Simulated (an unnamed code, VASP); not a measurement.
**One calculation of InAs, two programs**

```
In As
1.0
     4.37457    0.00000    0.00000
     0.00000    6.18657    0.00000
     0.00000    0.00000   32.90679
In As
6 6
Direct
  0.00000 0.90272 0.20773
  0.50000 0.32935 0.25518
  0.00000 0.83268 0.32746
  0.50000 0.33261 0.38993
  0.00000 0.82914 0.46221
  0.50000 0.40246 0.50967
  0.50000 0.11142 0.18448
  0.00000 0.57969 0.26049
  0.50000 0.08453 0.32361
  0.00000 0.58448 0.39377
  0.50000 0.07949 0.45689
  0.00000 0.61121 0.53291
```

Alike in both runs: functional PBE; k mesh 8 × 6 × 1; occupations gaussian, width 0.05 eV; no spin polarisation.

The unnamed code relaxed the structure, and its values are those at the end. VASP's run is a single point on that final structure, the one shown.

```csv
,VASP,unnamed code
version,VASP 6.6.1,unnamed code
potentials or method,"VASP PAW PBE potentials, release 64 (In_d, As), cutoff 400 eV","scalar-relativistic, plane waves, PAW"
valence electrons in the cell,108,168
```

```csv
,VASP,unnamed code,unnamed code less VASP
gap on the k mesh at the Fermi level (eV),0.49,0.49,+0.002
least direct gap on the mesh (eV),0.49,0.49,+0.002
rms of the force components (eV/Å),0.005,0.001,-0.0031
```

With one functional, cell and mesh, what is left measures potentials, basis and numerics. VASP's potentials hold 108 valence electrons a cell and the unnamed code's 168, so a difference there can come from the potentials and not from the codes.

How long it took:

|  | unnamed code | VASP |
| --- | --- | --- |
| wall time | 34 s | not given |
| run on | 2 threads | 1 core |
| processor | AMD EPYC 7R13 (Zen 3) | Intel Xeon 8259CL |
| GPUs | 1 NVIDIA H100 GPU | none |
| launch command | not recorded | `mpirun -np 1 vasp_std > vasp.out` |

Each run was timed once on a host shared with other jobs, which can slow it. The unnamed code's time covers its whole relaxation, of 8 steps. The unnamed code was a development build.
